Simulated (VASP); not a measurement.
# GaCo (P4/mmm) in VASP: further runs, part 2 of 2

VASP 6.6.1.

### Step 3. Single point, PBEsol (strain +0.050 along x and y, +0.000 along z)

Input file INCAR:

```
SYSTEM = GaCo
ALGO = Fast
EDIFF = 1E-7
ENCUT = 520
GGA = PS
ISIF = 2
ISMEAR = 0
LASPH = .True.
LCHARG = .False.
LREAL = .False.
LWAVE = .False.
NBANDS = 18
NELM = 60
PREC = Accurate
SIGMA = 0.15
```

Input file KPOINTS:

```
k-points
0
Gamma
  16 16 16
  0 0 0
```

Input file POSCAR:

```
GaCo
1.0
    3.0272550000      0.0000000000      0.0000000000
    0.0000000000      3.0272550000      0.0000000000
    0.0000000000      0.0000000000      2.8831000000
Ga Co
1 1
Direct
    0.5000000000      0.5000000000      0.5000000000
    0.0000000000      0.0000000000      0.0000000000
```

Potentials or basis: VASP PAW PBE potentials, release 64 (Ga_d, Co).

Run with:

```sh
> cat potpaw_PBE.64/Ga_d/POTCAR potpaw_PBE.64/Co/POTCAR > POTCAR
> mpirun -np 1 vasp_std > vasp.out
```

OUTCAR:

```text
SYSTEM = GaCo
   EDIFF = 1E-7
   ENCUT = 520
   GGA = PS
   ISIF = 2
   ISMEAR = 0
   LASPH = .True.
   LREAL = .False.
   NELM = 60
   PREC = Accurate

 ion  position               nearest neighbor table
   1  0.500  0.500  0.500-   2 2.58   2 2.58   2 2.58   2 2.58   2 2.58   2 2.58   2 2.58   2 2.58

   2  0.000  0.000  0.000-   1 2.58   1 2.58   1 2.58   1 2.58   1 2.58   1 2.58   1 2.58   1 2.58

  LATTYP: Found a simple tetragonal cell.
 ALAT       =     3.0272550000
 C/A-ratio  =     0.9523809524

  Lattice vectors:

 A1 = (   3.0272550000,   0.0000000000,   0.0000000000)
 A2 = (   0.0000000000,   3.0272550000,   0.0000000000)
 A3 = (   0.0000000000,   0.0000000000,   2.8831000000)

Analysis of symmetry for initial positions (statically):
=====================================================================
 Subroutine PRICEL returns:
 Original cell was already a primitive cell.

 Routine SETGRP: Setting up the symmetry group for a
 simple tetragonal supercell.

 Subroutine GETGRP returns: Found 16 space group operations
 (whereof 16 operations were pure point group operations)
 out of a pool of 16 trial point group operations.

The static configuration has the point symmetry D_4h.

Analysis of symmetry for dynamics (positions and initial velocities):
=====================================================================
 Subroutine PRICEL returns:
 Original cell was already a primitive cell.

 Routine SETGRP: Setting up the symmetry group for a
 simple tetragonal supercell.

 Subroutine GETGRP returns: Found 16 space group operations
 (whereof 16 operations were pure point group operations)
 out of a pool of 16 trial point group operations.

The dynamic configuration has the point symmetry D_4h.

 Subroutine INISYM returns: Found 16 space group operations
 (whereof 16 operations are pure point group operations),
 and found     1 'primitive' translations

----------------------------------------------------------------------------------------

                                     Primitive cell

[... 105 lines left out ...]
   ISMEAR =     0;   SIGMA  =   0.15  broadening in eV -4-tet -1-fermi 0-gaus
   EFERMI_NEDOS =   21; number of points for ismear=-14 and -15
   IALGO  =     68    algorithm
   IMIX   =      4    mixing-type and parameters
     AMIX     =   0.40;   BMIX     =  1.00
     AMIX_MAG =   1.60;   BMIX_MAG =  1.00
  volume/ion in A,a.u.               =      13.21        89.15
  Fermi-wavevector in a.u.,A,eV,Ry     =   1.540150  2.910462 32.273883  2.372063
  Thomas-Fermi vector in A             =   2.646278
   LORBIT       =      0    0 simple, 1 ext, 2 COOP (PROOUT), +10 PAW based schemes
   GGA     = PS    functional components
   LHFCALC =     F    Hartree Fock is set to
   AEXX    =    0.0000 exact exchange contribution
   IVDW    =     0    specifies the selected vdW correction
   LEPSILON=     F    determine dielectric tensor
   LRPA    =     F    only Hartree local field effects (RPA)
 non-spin polarized calculation
 RMM-DIIS sequential band-by-band and
 Gauss-broadening in eV      SIGMA  =   0.15
  energy-cutoff  :      520.00
  volume of cell :       26.42
 maximum number of plane-waves:       726
 NGX is ok and might be reduce to    24
   NGX = 11   NGY = 11   NGZ = 11

 number of electron      22.0000011 magnetization

 Free energy of the ion-electron system (eV)
  ---------------------------------------------------
  ext. energy  EPLUGINS =         0.00000000
  ---------------------------------------------------
  free energy    TOTEN  =       -11.51962038 eV

  energy without entropy =      -11.50143031  energy(sigma->0) =      -11.51052535

 E-fermi :   8.2321     XC(G=0): -12.7588

 val. band max:        8.2266628433   @ k =   0.5000   0.1875   0.5000
 cond. band min:       8.2325957728   @ k =   0.5000   0.2500   0.0625
 fundamental gap:      0.0059329295
 Fermi energy:         8.2321317918

 k-point     1 :       0.0000    0.0000    0.0000
  band No.  band energies     occupation
      1      -6.6780      2.00000
      2      -6.6267      2.00000
      3      -6.3984      2.00000
      4      -6.3813      2.00000
      5      -6.3813      2.00000
      6      -2.9823      2.00000
[... 481 lines left out ...]
      5      -6.3800      2.00000
      6       0.7149      2.00000
[... 10 lines left out ...]
     17      21.4768      0.00000
     18      22.7135      0.00000

 [... further k-points ...]
[... 5 lines left out ...]
  --------------------------------------------------------------------------------------
  -------------------------------------------------------------------------------------
  Total       -3.5059689     -3.5059689     -2.9380689      0.0000000      0.0000000      0.0000000
  in kB     -212.5988592   -212.5988592   -178.1619050      0.0000000      0.0000000      0.0000000
  external PRESSURE =    -201.1198745 kB  Pullay stress =       0.0000000 kB

 VOLUME and BASIS-vectors are now :
 -----------------------------------------------------------------------------
  energy-cutoff  :      520.00
  volume of cell :       26.42
      direct lattice vectors                 reciprocal lattice vectors
     3.027255000  0.000000000  0.000000000     0.330332265  0.000000000  0.000000000
     0.000000000  3.027255000  0.000000000     0.000000000  0.330332265  0.000000000
     0.000000000  0.000000000  2.883100000     0.000000000  0.000000000  0.346848878

 POSITION                                       TOTAL-FORCE (eV/Angst)
 -----------------------------------------------------------------------------------
      1.51363      1.51363      1.44155         0.000000      0.000000      0.000000
      0.00000      0.00000      0.00000         0.000000      0.000000      0.000000
 -----------------------------------------------------------------------------------
    total drift:                                0.000000      0.000000     -0.000000

  FREE ENERGIE OF THE ION-ELECTRON SYSTEM (eV)
  ---------------------------------------------------
  free  energy   TOTEN  =       -11.5196203820 eV

  energy  without entropy=      -11.5014303113  energy(sigma->0) =      -11.51052535
```

OSZICAR:

```text
N       E                     dE             d eps       ncg     rms          rms(c)
DAV:   1     0.104066305243E+03    0.10407E+03   -0.10509E+04 15720   0.213E+03
DAV:   2    -0.591070881768E+01   -0.10998E+03   -0.10572E+03 14812   0.324E+02
DAV:   3    -0.126714751408E+02   -0.67608E+01   -0.66765E+01 16012   0.790E+01
DAV:   4    -0.127866980336E+02   -0.11522E+00   -0.11513E+00 18040   0.100E+01
DAV:   5    -0.127909252756E+02   -0.42272E-02   -0.42267E-02 17834   0.172E+00    0.102E+01
RMM:   6    -0.151323302461E+02   -0.23414E+01   -0.13341E+01 18199   0.353E+01    0.166E+01
RMM:   7    -0.115483218710E+02    0.35840E+01   -0.40275E+00 18154   0.198E+01    0.157E+00
RMM:   8    -0.115229850953E+02    0.25337E-01   -0.14173E-01 19399   0.369E+00    0.497E-01
RMM:   9    -0.115202966013E+02    0.26885E-02   -0.49190E-02 21377   0.159E+00    0.340E-01
RMM:  10    -0.115194620131E+02    0.83459E-03   -0.62072E-03 20037   0.737E-01    0.115E-01
RMM:  11    -0.115195891753E+02   -0.12716E-03   -0.14460E-03 23759   0.244E-01    0.905E-02
RMM:  12    -0.115196190376E+02   -0.29862E-04   -0.26126E-04 24515   0.114E-01    0.623E-02
RMM:  13    -0.115196257267E+02   -0.66891E-05   -0.81127E-05 24352   0.620E-02    0.256E-02
RMM:  14    -0.115196210921E+02    0.46346E-05   -0.28112E-05 24865   0.347E-02    0.113E-02
RMM:  15    -0.115196202820E+02    0.81007E-06   -0.96808E-06 23980   0.184E-02    0.546E-03
RMM:  16    -0.115196202154E+02    0.66691E-07   -0.44625E-06 21476   0.120E-02    0.122E-03
RMM:  17    -0.115196203225E+02   -0.10710E-06   -0.12775E-06 19086   0.679E-03    0.131E-03
RMM:  18    -0.115196203820E+02   -0.59557E-07   -0.52357E-07 16387   0.475E-03
   1 F= -.11519620E+02 E0= -.11510525E+02  d E =-.181901E-01
```

Wall time 72 s (1 thread of Intel Xeon 6975P-C (Granite Rapids), shared host); peak memory 0.3 GiB.

What came out:

- Free energy: -11.5196 eV
- Pressure: -20.1 GPa
- Band gap on the k mesh: zero (bands 11 and 12 overlap by 1.30 eV)

Caveat: the cell differs from its parent crystal (strain +0.050 along x and y, +0.000 along z); the cell stands under tension; the PAW data sets were made with another functional, which shifts forces and pressure a little; the run has no spin polarisation. Spin polarisation is off, so any magnetic state and its effect on volume and gap are missing.

### Step 4. Single point, r2SCAN

This run uses another cell than the first one, of 11.38 Å³/atom.

Input file POSCAR:

```
GaCo
1.0
    2.8831000000      0.0000000000      0.0000000000
    0.0000000000      2.8831000000      0.0000000000
    0.0000000000      0.0000000000      2.7389450000
Ga Co
1 1
Direct
    0.5000000000      0.5000000000      0.5000000000
    0.0000000000      0.0000000000      0.0000000000
```

Input file INCAR.step1:

```
PREC = Accurate ; ENCUT = 520
ISMEAR = 0 ; SIGMA = 0.15
LREAL = F ; LASPH = T
NELM = 60 ; NBANDS = 18
GGA = PE ; ALGO = Normal
EDIFF = 1E-4 ; LWAVE = T
LCHARG = F
```

Input file INCAR.step2:

```
PREC = Accurate ; ENCUT = 520
EDIFF = 1E-6 ; ISMEAR = 0
SIGMA = 0.15 ; LREAL = F
LASPH = T ; NELM = 60
ALGO = Normal ; ISIF = 2
LWAVE = F ; LCHARG = F
METAGGA = R2SCAN ; LMIXTAU = T
NBANDS = 18 ; ISTART = 1
```

Input file KPOINTS:

```
Automatic mesh
0
Gamma
  16 16 16
```

Run with:

```sh
> cat potpaw_PBE.64/Ga_d/POTCAR potpaw_PBE.64/Co/POTCAR > POTCAR
> cp INCAR.step1 INCAR
> mpirun -np 1 vasp_std > vasp.out
> cp INCAR.step2 INCAR
> mpirun -np 1 vasp_std > vasp.out
```

It took 2.2 min on 1 thread of Intel Xeon 6975P-C (Granite Rapids), shared host; peak memory 0.28 GiB.

The run converged. Its results:

| Item | Value |
| --- | --- |
| Free energy | -25.0343 eV |
| Pressure | 2.7 GPa |
| Band gap on the k mesh | zero (bands 11 and 12 overlap by 2.07 eV) |

Stress tensor (GPa, compression positive):
```
0.25 0.00 0.00
0.00 0.25 0.00
0.00 0.00 7.73
```

Levels at points of the mesh, in eV from the Fermi level:
| k point | band 9 | band 10 | band 11 | band 12 | band 13 | band 14 |
| --- | --- | --- | --- | --- | --- | --- |
| (0.00, 0.00, 0.00) | -1.00 | -0.86 | -0.86 | 5.03 | 5.03 | 7.07 |
| (0.50, 0.00, 0.00) | -2.16 | -1.76 | -0.86 | 0.05 | 10.92 | 12.03 |
| (0.50, 0.50, 0.00) | -2.79 | -1.30 | -1.30 | -0.30 | 2.36 | 3.20 |
| (0.00, 0.00, 0.50) | -2.15 | -2.15 | -0.99 | 0.54 | 11.50 | 11.50 |
| (0.50, 0.00, 0.50) | -2.59 | -1.57 | -1.48 | -0.13 | 2.68 | 3.77 |
| (0.50, 0.50, 0.50) | -0.24 | -0.03 | 1.39 | 4.02 | 4.02 | 4.05 |

Caveat: the stress differs along the axes, from 0 to 8 GPa; the PAW data sets were made with another functional, which shifts forces and pressure a little; the run has no spin polarisation.

### Step 5. Summary

| level | cell | gap on the mesh (eV) | pressure (GPa) |
| --- | --- | --- | --- |
| PBEsol | a = 2.739, b = 2.739, c = 2.883 Å, 2 atoms | none | 13.4 |
| PBEsol | a = 3.027, b = 3.027, c = 2.883 Å, 2 atoms | none | -20.1 |
| r2SCAN | a = 2.883, b = 2.883, c = 2.739 Å, 2 atoms | none | 2.7 |

Alike in all rows: task single point; potentials or basis VASP PAW PBE potentials, release 64 (Ga_d, Co); no spin polarisation; k mesh 16 × 16 × 16; cutoff (eV) 520; smearing gaussian 0.15 eV.

Caveats: the PAW data sets were made with another functional, which shifts forces and pressure a little; the run has no spin polarisation; the cell stands under pressure (at least some runs); the cell stands under tension (at least some runs); the stress differs along the axes, from 0 to 8 GPa (at least some runs).

Absolute energies hang on the potentials; compare differences alone.
